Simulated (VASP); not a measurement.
Runs of VASP 6.6.1 on MgO. The structure is that of space group Fm-3m (No. 225), or close to it. The cells are those of the table. 

```tsv
task	potentials or basis	cell	k mesh	cutoff (eV)	smearing	gap on the mesh (eV)	pressure (GPa)
single point	VASP PAW PBE potentials, release 64 (Mg_sv, O)	a = 3.067 Å, angles 60.0°, 2 atoms	10 × 10 × 10	840	gaussian 0.02 eV	3.93	-7.8
relaxation of cell and atoms	VASP PAW PBE potentials, release 64 (Mg, O)	relaxed from a = 3.008 Å, angles 60.0°, 2 atoms	12 × 12 × 12	600	gaussian 0.01 eV	4.51	0.0
single point	VASP PAW PBE potentials, release 64 (Mg, O)	a = 3.008 Å, angles 60.0°, 2 atoms	12 × 12 × 12	600	gaussian 0.01 eV	4.44	-1.0
single point	VASP PAW PBE potentials, release 64 (Mg_sv, O)	a = 2.947 Å, angles 60.0°, 2 atoms	10 × 10 × 10	840	gaussian 0.02 eV	(b)	(a)
```

Alike in all rows: level PBE; no spin polarisation.

**Question.** Estimate the missing entries.

**Answer.** (a) 10.6; (b) 5.06.

Caveats: the cell stands under tension (at least some runs); the cell stands under pressure (at least some runs).

A k mesh can miss the band edges.

The runs don't all hold the same shells in valence.

Wall time of the runs with 2 atoms in the input: PBE single point (3 runs), 12 to 42 s each; PBE cell relaxation, 39 s. They ran on one MPI rank of various AMD EPYC and Intel Xeon processors. Launch command: `mpirun -np 1 vasp_std > vasp.out`. Each time covers all that its run computed. The hosts were shared, so the times are rough.
